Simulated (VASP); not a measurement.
# MnS: single point with PBE

The system is MnS.

```
Mn S
1.0
     0.00000    2.60450    2.60450
     2.60450    0.00000    2.60450
     2.60450    2.60450    0.00000
Mn S
1 1
Direct
  0.00000 0.00000 0.00000
  0.50000 0.50000 0.50000
```

| Item | Value |
| --- | --- |
| Program | VASP 6.6.1 |
| Task | single point |
| Functional | PBE |
| Potentials or basis | VASP PAW PBE potentials, release 64 (Mn_pv, S) |
| Cutoff | 520 eV |
| k mesh | 9 × 9 × 9 |
| Occupations | gaussian, width 0.019 eV |
| Spin | collinear spin, ferromagnetic start |
| Starting moments | [4.0, 0.0] μB |
| Dipole correction | no |
| Further INCAR settings | ALGO = Fast; EDIFF = 1e-06; NBANDS = 20 |

| Property | Result |
| --- | --- |
| Pressure | -2.9 GPa |
| Net moment | 4.72 μB per cell |
| Site moments | Mn +4.26; S +0.11 μB |
| Valence electrons inside the program's atomic spheres | Mn 11.30; S 3.73 |

Levels at points of the mesh, in eV from the Fermi level:
Spin up:
```
           k point  band 10  band 11  band 12  band 13  band 14  band 15
(0.00, 0.00, 0.00)    -1.86    -1.86    -1.86     1.72     8.61     8.61
```
Spin down:
```tsv
k point	band 3	band 4	band 5	band 6	band 7	band 8	band 9	band 10	band 11	band 12
(0.00, 0.00, 0.00)	-46.16	-14.27	-1.64	-1.64	-1.64	0.32	0.32	0.32	0.37	0.37
```

It took 98 s on 1 thread of Oxide Virtual Turin-like Processor, on a shared host, peak memory 0.15 GiB.

Caveat: a cell with one magnetic atom can't hold antiferromagnetic order, which such compounds often take; semilocal functionals often make such compounds metallic where correlation or magnetic order opens a gap, which also shifts bond lengths. With open d or f shells a metallic result of PBE can be an artefact of self-interaction; +U or a hybrid may open a gap.
